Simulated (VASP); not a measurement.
A run of VASP 6.6.1 is set up as follows.

Contents of INCAR:

```
ALGO = Normal
EDIFF = 1E-6
ENCUT = 500
GGA = PE
GGA_COMPAT = False
ISIF = 2
ISMEAR = 0
LASPH = True
LCHARG = False
LREAL = False
LWAVE = False
NBANDS = 12
NELM = 120
PREC = Accurate
SIGMA = 0.1
```

File KPOINTS:

```
k-points
0
Gamma
  9 9 39
```

The input POSCAR:

```
Cr
1.0
    3.8927050841      0.0000002572      0.0018624397
   -1.9463523193      3.3711816209     -0.0018624397
   -1.9459427478      1.1234905693      0.8510549841
Cr
1
Direct
    0.0000000000      0.0000000000      0.0000000000
```

Potentials or basis: VASP PAW PBE potentials, release 64 (Cr_pv).

The run is started by

```sh
$ cat potpaw_PBE.64/Cr_pv/POTCAR > POTCAR
$ mpirun -np 1 vasp_std > vasp.out
```

Question: Predict the pressure.

Answer: 8.9 GPa.

Question: Estimate the band gap on the k mesh.

Answer: Zero (bands 6 and 7 overlap by 2.56 eV).

Stress tensor (GPa, compression positive):
```
13.53 -0.03  0.01
-0.03 13.50 -0.01
 0.01 -0.01 -0.46
```

Caveat: the stress differs along the axes, from -0 to 14 GPa; the run has no spin polarisation. Spin polarisation is off, so any magnetic state and its effect on volume and gap are missing.

Time and hardware: the PBE single point behind this took 3.6 min on one MPI rank of Intel Xeon Platinum 8259CL (Skylake/Cascade Lake). The host was shared, so the time is rough.
